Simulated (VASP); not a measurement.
A run of VASP 6.6.1 is set up as follows.

Contents of INCAR:

```
ALGO = Normal ; EDIFF = 1E-6
ENCUT = 520 ; GGA = PE
GGA_COMPAT = False ; ISIF = 2
ISMEAR = -1 ; LASPH = True
LCHARG = False ; LREAL = Auto
LWAVE = False ; NBANDS = 88
NELECT = 136.0 ; NELM = 120
PREC = Accurate ; SIGMA = 0.01
```

The input KPOINTS:

```
Automatic mesh
0
Gamma
  1 1 1
  0.25 0.25 0.25
```

The input POSCAR:

```
TiAl14N16
1.0
    6.2595139100      0.0000000600      0.0000000000
   -3.1297570100      5.4208980300      0.0000000000
    0.0000000000      0.0000000000     10.0348065900
Ti N Al
1 16 14
Direct
    0.2812669965      0.1822543013      0.2876916435
    0.3609849533      0.1476965576      0.4535945919
    0.1419040144      0.3549649857      0.1805584376
    0.3297192672      0.1710648264      0.9385819164
    0.1718192158      0.3325461906      0.7124370496
    0.3497989123      0.6656900681      0.4330446193
    0.1551500896      0.8506948416      0.1942647307
    0.3298300616      0.6812387836      0.9421169123
    0.1720133070      0.8277619252      0.6911992710
    0.8379854626      0.1490555523      0.4295048401
    0.6359794685      0.3329601390      0.1926966885
    0.8206912444      0.1706890529      0.9423900616
    0.6787399364      0.3326673827      0.6908349392
    0.8437467116      0.6601360014      0.4407207015
    0.6561710583      0.8357517399      0.1850178161
    0.8294808312      0.6718875600      0.9409644237
    0.6728335892      0.8308850184      0.6917310202
    0.3363517347      0.1692809890      0.7411102479
    0.1615824216      0.3406300912      0.9908288626
    0.3239293706      0.6808418015      0.2534701568
    0.1802819535      0.8089683600      0.5011919218
    0.3351214318      0.6605043961      0.7490257966
    0.1651010257      0.8460050281      1.0037168041
    0.8083902206      0.1694073466      0.2497259890
    0.6989970633      0.3239643964      0.4999717688
    0.8439564793      0.1680920660      0.7493846476
    0.6547087353      0.3352153002      1.0028477290
    0.8171130520      0.6664493468      0.2523327159
    0.6713763567      0.8273516556      0.4960540052
    0.8384735420      0.6660577140      0.7488592762
    0.6611448141      0.8383865432      0.9985301570
```

Potentials or basis: VASP PAW PBE potentials, release 64 (Ti_sv, N, Al).

Command:

```sh
$ cat potpaw_PBE.64/Ti_sv/POTCAR potpaw_PBE.64/N/POTCAR potpaw_PBE.64/Al/POTCAR > POTCAR
$ mpirun -np 1 vasp_std > vasp.out
```

**Question.** What does it give for the largest force?

**Answer.** 1.689 eV/Å.

Forces on the atoms (eV/Å):
```
Ti   1.280 -0.210 -1.081
N   -0.094 -0.031  0.085
N   -0.224  0.073  0.024
N    0.186 -0.130  0.087
N   -0.276  0.146  0.080
N    0.036  0.101  0.109
N   -0.274 -0.039 -0.052
N    0.182 -0.114  0.011
N   -0.206  0.116  0.064
N   -0.128 -0.053  0.168
N   -0.289  0.246  0.084
N    0.164 -0.111  0.024
N   -0.222  0.082  0.076
N    0.042 -0.072 -0.117
N   -0.072  0.055  0.075
N    0.171 -0.124  0.076
N   -0.193  0.111 -0.091
Al   0.131 -0.085  0.019
Al  -0.138  0.048 -0.011
Al   0.191 -0.187  0.090
Al  -0.158  0.168  0.026
Al   0.109 -0.082 -0.055
Al  -0.112  0.033 -0.095
Al   0.300 -0.059  0.216
Al  -0.268 -0.003  0.035
Al   0.104 -0.055 -0.047
Al  -0.142  0.044 -0.022
Al   0.030 -0.001  0.124
Al  -0.144  0.158  0.026
Al   0.121 -0.091  0.021
Al  -0.108  0.063  0.048
```

Caveat: the k points lie up to 0.58 Å⁻¹ apart; the cell carries a net charge on a neutralising background, which shifts energy and pressure.

Timing: the PBE single point behind this (31 atoms in its input) needed 12 min (wall time) on one MPI rank of AMD EPYC 7R13. The host was shared with other jobs.
